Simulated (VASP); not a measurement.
A run of VASP 6.6.1 is set up as follows.

File INCAR:

```
ALGO     = Normal         # electronic algorithm
EDIFF    = 1E-6           # SCF threshold, eV
ENCUT    = 520            # plane-wave cutoff, eV
GGA      = PE             # functional
ISIF     = 2              # what is computed and relaxed
ISMEAR   = 0              # smearing method
ISPIN    = 2              # spin polarisation
LASPH    = True           # aspherical terms in the spheres
LCHARG   = False          # write CHGCAR
LMAXMIX  = 4              # l up to which the mixer works
LORBIT   = 11             # projections on sites
LREAL    = False          # projectors in reciprocal space
LWAVE    = False          # write WAVECAR
MAGMOM   = 0 0 1 1        # initial moments
NBANDS   = 31             # bands
NELM     = 150            # most SCF steps
PREC     = Accurate       # precision mode
SIGMA    = 0.1            # smearing width, eV
```

KPOINTS

```
k-points
0
Gamma
  4 4 6
```

File POSCAR:

```
TaOs
1.0
    2.8918376419     -4.0347403340      0.0000000000
    2.8918376419      4.0347403340      0.0000000000
   -0.7357474483      0.0000000000      2.8050114251
Ta Os
2 2
Direct
    0.7852934623      0.2147065377      0.0000000000
    0.2147065377      0.7852934623      0.0000000000
    0.7113735167      0.7113735167      0.4328455639
    0.2886264833      0.2886264833      0.5671544361
```

Potentials or basis: VASP PAW PBE potentials, release 64 (Ta_pv, Os).

Run with:

```bash
$ cat potpaw_PBE.64/Ta_pv/POTCAR potpaw_PBE.64/Os/POTCAR > POTCAR
$ mpirun -np 1 vasp_std > vasp.out
```

(1) What does it give for the largest force?

(2) Predict the pressure.

(3) Predict the net moment.

(4) What does it give for the band gap on the k mesh?

## Answers

(1) 0.058 eV/Å.

(2) 0.1 GPa.

(3) 0.00 μB per cell.

(4) zero (filled and empty bands overlap).

Caveat: the k points lie up to 0.37 Å⁻¹ apart, too coarse for converged energies and pressures of a metal; spin-orbit coupling is left out, which moves the levels of the heavy elements.

Cost: the PBE single point behind this (4 atoms in its input) took 3.3 min of wall time on one MPI rank of virtual AMD Turin. The host was shared, so the time is rough.
